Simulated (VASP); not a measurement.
# AlFe (Pm-3m) in VASP: further runs

The runs below take AlFe through single point, with PBEsol-based screened hybrid, PBE, B3LYP.

All numbers are computed with VASP 6.6.1; they aren't measurements. Logs are shortened: lines on timing, memory, paths and dates and some standing lists are left out, and cuts for length are marked.

## Step 1: The cell of the first run

It takes space group Pm-3m (No. 221, cubic). The conventional cell has a = 2.910 Å, b = 2.910 Å, c = 2.910 Å, α = 90.00°, β = 90.00°, γ = 90.00°. Within 3.3 Å of Fe (site symmetry m-3m) lie 8 Al at 2.52 Å and 6 Fe at 2.91 Å. Al (site symmetry m-3m) has 8 Fe at 2.52 Å and 6 Al at 2.91 Å within 3.3 Å.

## Step 2: Single point, PBEsol-based screened hybrid, collinear spin, ferromagnetic start

POSCAR

```
AlFe
1.0
    2.9100000000      0.0000000000      0.0000000000
    0.0000000000      2.9100000000      0.0000000000
    0.0000000000      0.0000000000      2.9100000000
Fe Al
1 1
Direct
    0.5000000000      0.5000000000      0.5000000000
    0.0000000000      0.0000000000      0.0000000000
```

INCAR.step1

```
ALGO = Normal
EDIFF = 1E-5
ENCUT = 520
GGA = PE
ISIF = 2
ISMEAR = -1
ISPIN = 2
LASPH = True
LCHARG = False
LMAXMIX = 4
LORBIT = 11
LREAL = False
LWAVE = True
MAGMOM = 3 0
NBANDS = 16
NELM = 150
PREC = Accurate
SIGMA = 0.05
```

INCAR.step2

```
AEXX = 0.25
ALGO = Normal
EDIFF = 1E-7
ENCUT = 520
GGA = PS
HFSCREEN = 0.207
ISIF = 2
ISMEAR = -1
ISPIN = 2
ISTART = 1
LASPH = True
LCHARG = False
LHFCALC = True
LMAXMIX = 4
LORBIT = 11
LREAL = False
LWAVE = False
MAGMOM = 3 0
NBANDS = 16
NELM = 150
PREC = Accurate
PRECFOCK = Normal
SIGMA = 0.05
```

KPOINTS

```
k-points
0
Gamma
  5 5 5
```

Potentials or basis: VASP PAW PBE potentials, release 64 (Fe, Al).

Started as:

```sh
cat potpaw_PBE.64/Fe/POTCAR potpaw_PBE.64/Al/POTCAR > POTCAR
cp INCAR.step1 INCAR
mpirun -np 1 vasp_std > vasp.out
cp INCAR.step2 INCAR
mpirun -np 1 vasp_std > vasp.out
```

OUTCAR:

```text
AEXX = 0.25
   EDIFF = 1E-7
   ENCUT = 520
   GGA = PS
   HFSCREEN = 0.207
   ISIF = 2
   ISMEAR = -1
   ISPIN = 2
   ISTART = 1
   LASPH = True
   LHFCALC = True
   LORBIT = 11
   LREAL = False
   NELM = 150
   PREC = Accurate
   PRECFOCK = Normal

 ion  position               nearest neighbor table
   1  0.500  0.500  0.500-   2 2.52   2 2.52   2 2.52   2 2.52   2 2.52   2 2.52   2 2.52   2 2.52

   2  0.000  0.000  0.000-   1 2.52   1 2.52   1 2.52   1 2.52   1 2.52   1 2.52   1 2.52   1 2.52

  LATTYP: Found a simple cubic cell.
 ALAT       =     2.9100000000

  Lattice vectors:

 A1 = (   2.9100000000,   0.0000000000,   0.0000000000)
 A2 = (   0.0000000000,   2.9100000000,   0.0000000000)
 A3 = (   0.0000000000,   0.0000000000,   2.9100000000)

Analysis of symmetry for initial positions (statically):
=====================================================================
 Subroutine PRICEL returns:
 Original cell was already a primitive cell.

 Routine SETGRP: Setting up the symmetry group for a
 simple cubic supercell.

 Subroutine GETGRP returns: Found 48 space group operations
 (whereof 48 operations were pure point group operations)
 out of a pool of 48 trial point group operations.

The static configuration has the point symmetry O_h .

Analysis of symmetry for dynamics (positions and initial velocities):
=====================================================================
 Subroutine PRICEL returns:
 Original cell was already a primitive cell.

 Routine SETGRP: Setting up the symmetry group for a
 simple cubic supercell.

 Subroutine GETGRP returns: Found 48 space group operations
 (whereof 48 operations were pure point group operations)
 out of a pool of 48 trial point group operations.

The dynamic configuration has the point symmetry O_h .

Analysis of structural, dynamic, and magnetic symmetry:
=====================================================================
 Subroutine PRICEL returns:
 Original cell was already a primitive cell.

 Routine SETGRP: Setting up the symmetry group for a
 simple cubic supercell.

 Subroutine GETGRP returns: Found 48 space group operations
 (whereof 48 operations were pure point group operations)
 out of a pool of 48 trial point group operations.

The overall configuration has the point symmetry O_h .

 Subroutine INISYM returns: Found 48 space group operations
 (whereof 48 operations are pure point group operations),
 and found     1 'primitive' translations

----------------------------------------------------------------------------------------

                                     Primitive cell

  volume of cell :      24.6422

  direct lattice vectors                    reciprocal lattice vectors
     2.910000000  0.000000000  0.000000000     0.343642612  0.000000000  0.000000000
     0.000000000  2.910000000  0.000000000     0.000000000  0.343642612  0.000000000
     0.000000000  0.000000000  2.910000000     0.000000000  0.000000000  0.343642612

  length of vectors
     2.910000000  2.910000000  2.910000000     0.343642612  0.343642612  0.343642612

  position of ions in fractional coordinates (direct lattice)
     0.500000000  0.500000000  0.500000000
     0.000000000  0.000000000  0.000000000

  ion indices of the primitive-cell ions
   primitive index   ion index
                 1           1
                 2           2

----------------------------------------------------------------------------------------

 KPOINTS: k-points

Automatic generation of k-mesh.
 Grid dimensions read from file:
 generate k-points for:    5    5    5

 Generating k-lattice:

  Cartesian coordinates                     Fractional coordinates (reciprocal lattice)
     0.068728522  0.000000000  0.000000000     0.200000000  0.000000000  0.000000000
     0.000000000  0.068728522  0.000000000     0.000000000  0.200000000  0.000000000
     0.000000000  0.000000000  0.068728522     0.000000000  0.000000000  0.200000000

  Length of vectors
     0.068728522  0.068728522  0.068728522

  Shift w.r.t. Gamma in fractional coordinates (k-lattice)
     0.000000000  0.000000000  0.000000000

 Subroutine IBZKPT returns following result:
 ===========================================

 Found     10 irreducible k-points:

 Following reciprocal coordinates:
            Coordinates               Weight
  0.000000  0.000000  0.000000      1.000000
  0.200000  0.000000  0.000000      6.000000
  0.400000  0.000000  0.000000      6.000000
  0.200000  0.200000  0.000000     12.000000
  0.400000  0.200000  0.000000     24.000000
  0.400000  0.400000  0.000000     12.000000
  0.200000  0.200000  0.200000      8.000000
  0.400000  0.200000  0.200000     24.000000
  0.400000  0.400000  0.200000     24.000000
  0.400000  0.400000  0.400000      8.000000
   k-points           NKPTS =     10   k-points in BZ     NKDIM =    125   number of bands    NBANDS=     16
   number of dos      NEDOS =    301   number of ions     NIONS =      2
   total plane-waves  NPLWV =  13824
   dimension x,y,z NGX =    24 NGY =   24 NGZ =   24
   dimension x,y,z NGXF=    48 NGYF=   48 NGZF=   48
   ions per type =               1   1
   NGX,Y,Z   is equivalent  to a cutoff of  13.71, 13.71, 13.71 a.u.
   NGXF,Y,Z  is equivalent  to a cutoff of  27.42, 27.42, 27.42 a.u.
 SYSTEM =  unknown system
   PREC   = accura    normal or accurate (medium, high low for compatibility)
   ISTART =      1    job   : 0-new  1-cont  2-samecut
   ICHARG =      0    charge: 1-file 2-atom 10-const
   ISPIN  =      2    spin polarized calculation?
   LNONCOLLINEAR =      F non collinear calculations
   LSORBIT =      F    spin-orbit coupling
   LASPH  =      T    aspherical Exc in radial PAW
   ENCUT  =  520.0 eV  38.22 Ry    6.18 a.u.   5.41  5.41  5.41*2*pi/ulx,y,z
   NELM   =    150;   NELMIN=  2; NELMDL=  0     # of ELM steps
   EDIFF  = 0.1E-06   stopping-criterion for ELM
   LREAL  =      F    real-space projection
   EDIFFG = 0.1E-05   stopping-criterion for IOM
   NSW    =      0    number of steps for IOM
   IBRION =     -1    ionic relax: 0-MD 1-quasi-New 2-CG
   NFREE  =      0    steps in history (QN), initial steepest desc. (CG)
   ISIF   =      2    stress and relaxation
   ISYM   =      3    0-nonsym 1-usesym 2-fastsym
   POTIM  = 0.5000    time-step for ionic-motion
   TEBEG  =    0.0;   TEEND  =   0.0 temperature during run
   PSTRESS=    0.0 pullay stress
   NELECT =      11.0000    total number of electrons
   NUPDOWN=      -1.0000    fix difference up-down
   EMIN   =  10.00;   EMAX   =-10.00  energy-range for DOS
   EFERMI =   0.00;   METHOD = LEGACY
   ISMEAR =    -1;   SIGMA  =   0.05  broadening in eV -4-tet -1-fermi 0-gaus
   EFERMI_NEDOS =   21; number of points for ismear=-14 and -15
   IALGO  =     38    algorithm
   IMIX   =      1    mixing-type and parameters
     AMIX     =   0.40;   BMIX     =  1.00
     AMIX_MAG =   1.60;   BMIX_MAG =  1.00
  volume/ion in A,a.u.               =      12.32        83.15
  Fermi-wavevector in a.u.,A,eV,Ry     =   1.251160  2.364349 21.298567  1.565401
  Thomas-Fermi vector in A             =   2.385120
   LORBIT       =     11    0 simple, 1 ext, 2 COOP (PROOUT), +10 PAW based schemes
   GGA     = PS    functional components
   LHFCALC =     T    Hartree Fock is set to
   PRECFOCK=normal    Normal, Fast or Accurate (Low or Medium for compatibility)
   ENCUT4O =  -1.0   cutoff for four orbital integrals eV
   NKREDX  =     1    reduce k-point grid by
   NKREDY  =     1    reduce k-point grid by
   NKREDZ  =     1    reduce k-point grid by
   AEXX    =    0.2500 exact exchange contribution
   HFSCREEN=    0.2070 screening length (either q_TF or 0.3 A-1)
   HFSCREENC=   0.2070 screening length for correlation (either q_TF or 0.3 A-1)
   ENCUTFOCK=  -1.0 apply spherical cutoff to Coloumb kernel
   IVDW    =     0    specifies the selected vdW correction
   LEPSILON=     F    determine dielectric tensor
   LRPA    =     F    only Hartree local field effects (RPA)
 spin polarized calculation
  energy-cutoff  :      520.00
  volume of cell :       24.64
 maximum number of plane-waves:       691
 NGX is ok and might be reduce to    24
  NGX = 18; NGY = 18; NGZ = 18

 number of electron      10.9999995 magnetization       0.8915030

 Free energy of the ion-electron system (eV)
  ---------------------------------------------------
  ext. energy  EPLUGINS =         0.00000000
  ---------------------------------------------------
  free energy    TOTEN  =       -15.74597639 eV

  energy without entropy =      -15.73668354  energy(sigma->0) =      -15.74132997

 E-fermi :   7.6070     XC(G=0):  -9.8597

 val. band max:        7.4197619167   @ k =   0.4000   0.2000   0.2000
 cond. band min:       7.6491396333   @ k =   0.2000   0.2000   0.0000
 fundamental gap:      0.2293777166
 Fermi energy:         7.6069793636

 spin component 1

 k-point     1 :       0.0000    0.0000    0.0000
  band No.  band energies     occupation
      1      -4.0360      1.00000
      2       3.9824      1.00000
      3       3.9824      1.00000
      4       5.5276      1.00000
      5       5.5276      1.00000
      6       5.5276      1.00000
[... 166 lines left out ...]
      2       2.8214      1.00000
      3       2.8214      1.00000
      4       6.6801      1.00000
      5       6.6801      1.00000
      6       7.6928      0.15234
[... 8 lines left out ...]
     15      33.9390      0.00000
     16      37.9130      0.00000
 Fermi energy:         7.6069793636

 spin component 2

 k-point     1 :       0.0000    0.0000    0.0000
  band No.  band energies     occupation
      1      -4.2850      1.00000
      2       5.4154      1.00000
      3       5.4154      1.00000
      4       7.9630      0.00081
      5       7.9630      0.00081
      6       7.9630      0.00081
[... 167 lines left out ...]
      3       3.8658      1.00000
      4       8.4338      0.00000
      5       8.7138      0.00000
      6       8.7138      0.00000
[... 8 lines left out ...]
     15      33.6640      0.00000
     16      37.8145      0.00000

------------------------ aborting loop because EDIFF is reached ----------------------------------------

  FORCE on cell =-STRESS in cart. coord.  units (eV):
  Direction    XX          YY          ZZ          XY          YZ          ZX
  --------------------------------------------------------------------------------------
  -------------------------------------------------------------------------------------
  Total       -2.3215589     -2.3215589     -2.3215589     -0.0000000      0.0000000     -0.0000000
  in kB     -150.9424224   -150.9424224   -150.9424224     -0.0000000      0.0000000     -0.0000000
  external PRESSURE =    -150.9424224 kB  Pullay stress =       0.0000000 kB

 VOLUME and BASIS-vectors are now :
 -----------------------------------------------------------------------------
  energy-cutoff  :      520.00
  volume of cell :       24.64
      direct lattice vectors                 reciprocal lattice vectors
     2.910000000  0.000000000  0.000000000     0.343642612  0.000000000  0.000000000
     0.000000000  2.910000000  0.000000000     0.000000000  0.343642612  0.000000000
     0.000000000  0.000000000  2.910000000     0.000000000  0.000000000  0.343642612

 POSITION                                       TOTAL-FORCE (eV/Angst)
 -----------------------------------------------------------------------------------
      1.45500      1.45500      1.45500         0.000000      0.000000      0.000000
      0.00000      0.00000      0.00000         0.000000      0.000000      0.000000
 -----------------------------------------------------------------------------------
    total drift:                                0.000021     -0.000007      0.000013

  FREE ENERGIE OF THE ION-ELECTRON SYSTEM (eV)
  ---------------------------------------------------
  free  energy   TOTEN  =       -15.7459763891 eV

  energy  without entropy=      -15.7366835445  energy(sigma->0) =      -15.74132997

 total charge

# of ion       s       p       d       tot
------------------------------------------
    1        0.416   0.476   6.534   7.426
    2        0.450   0.429   0.000   0.879
--------------------------------------------------
tot          0.865   0.905   6.534   8.305

 magnetization (x)

# of ion       s       p       d       tot
------------------------------------------
    1       -0.015  -0.002   1.113   1.096
    2       -0.022  -0.055   0.000  -0.076
--------------------------------------------------
tot         -0.036  -0.056   1.113   1.020
```

It took 25 min on 1 thread of Intel Xeon Platinum 8375C at 2.90GHz (Ice Lake), shared host; peak memory 0.26 GiB.

What came out:

```
Free energy                                           : -15.7460 eV
Pressure                                              : -15.1 GPa
Net moment                                            : 0.89 μB per cell
Site moments                                          : Fe +1.10; Al -0.08 μB
Valence electrons inside the program's atomic spheres : Fe 7.43; Al 0.88
```

Caveat: the k points lie up to 0.43 Å⁻¹ apart; the PAW data sets were made with another functional, which shifts forces and pressure a little.

[end of part 1 of 2]
